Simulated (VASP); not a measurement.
KF: G0W0 quasiparticle levels with PBE

The system is KF.

```
K F
1.0
     0.00000    2.65896    2.65896
     2.65896    0.00000    2.65896
     2.65896    2.65896    0.00000
K F
1 1
Direct
  0.00000 0.00000 0.00000
  0.50000 0.50000 0.50000
```

```yaml
Program: VASP 6.6.1
Task: G0W0 quasiparticle levels
Functional: PBE
Potentials_or_basis: VASP PAW PBE potentials, release 64 (K_sv_GW, F_GW)
Cutoff: 500 eV
k_mesh: 8 × 8 × 8
Occupations: gaussian, width 0.01 eV
Spin: no spin polarisation
Dipole_correction: no
GW_scheme: G0W0
GW_iterations: 1
Cutoff_of_the_response_function: 80
Frequency_points: 96
Empty_bands: 61
Further_INCAR_settings: ALGO = EVGW0; EDIFF = 1e-08; NBANDS = 69
```

| Quantity | Value |
| --- | --- |
| Quasiparticle gap | 9.68 eV |
| Least direct quasiparticle gap | 9.68 eV |
| Band gap of the starting levels on the mesh | 6.26 eV |
| Least direct gap of the starting levels on the mesh | 6.26 eV |

Run time: 24 min on 1 thread of Intel(R) Xeon(R) 6975P-C (Granite Rapids), with other jobs on the host, peak memory 1.1 GiB.

Caveat: bands, screening cutoff and mesh are small and nothing is extrapolated, so the quasiparticle values aren't converged.
